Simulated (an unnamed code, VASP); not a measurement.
SnO2: VASP beside the unnamed code

```xyz
12
Lattice="0.0000 4.8275 3.2380 4.8275 0.0000 3.2380 4.8275 4.8275 0.0000" Properties=species:S:1:pos:R:3 pbc="T T T"
Sn    2.4137    2.4137    1.6190
Sn    7.2412    7.2412    4.8569
Sn    0.0000    0.0000    0.0000
Sn    4.8275    4.8275    3.2380
O     5.7598    3.8951    1.6190
O     5.7598    3.8951    4.8569
O     3.8951    5.7598    1.6190
O     3.8951    5.7598    4.8569
O     1.4814    1.4814    0.0000
O     6.3089    6.3089    3.2380
O     3.3460    3.3460    0.0000
O     3.3460    3.3460    3.2380
```

Alike in both runs: task single point; functional PBE; k mesh 2 × 2 × 2; occupations fermi-dirac, width 0.01 eV; no spin polarisation.

|  | VASP | unnamed code |
| --- | --- | --- |
| version | VASP 6.6.1 | unnamed code |
| potentials or method | VASP PAW PBE potentials, release 64 (Sn_d, O) | plane-wave PAW DFT |
| plane-wave cutoff (eV) | 600 | 420 |
| valence electrons in the cell | 104 | 104 |

VASP gave:

* gap on the k mesh at the Fermi level (eV): 0.66
* rms of the force components (eV/Å): 0.002

Q: What did the unnamed code give for the same quantities?

A: gap on the k mesh at the Fermi level (eV): 0.67; rms of the force components (eV/Å): 0.007.

Atom by atom the forces differ by 0.009 eV/Å (rms over components).

The k mesh is coarse, so the values compare programs but aren't converged.

Time and hardware:

- unnamed code: 0.88 s of wall time on 4 threads of an AMD EPYC 7R13 (Zen 3), started by `dft run input.yaml --threads 4 --pin off --max-ram 61235MiB --backend cpu --events-out ev --progress --plain --runs-dir out`.

Each time is that of a single run on a host shared with other jobs, which can slow it. A time includes anything else that the run computed. The unnamed code was a development build. These times show the scale of the cost.
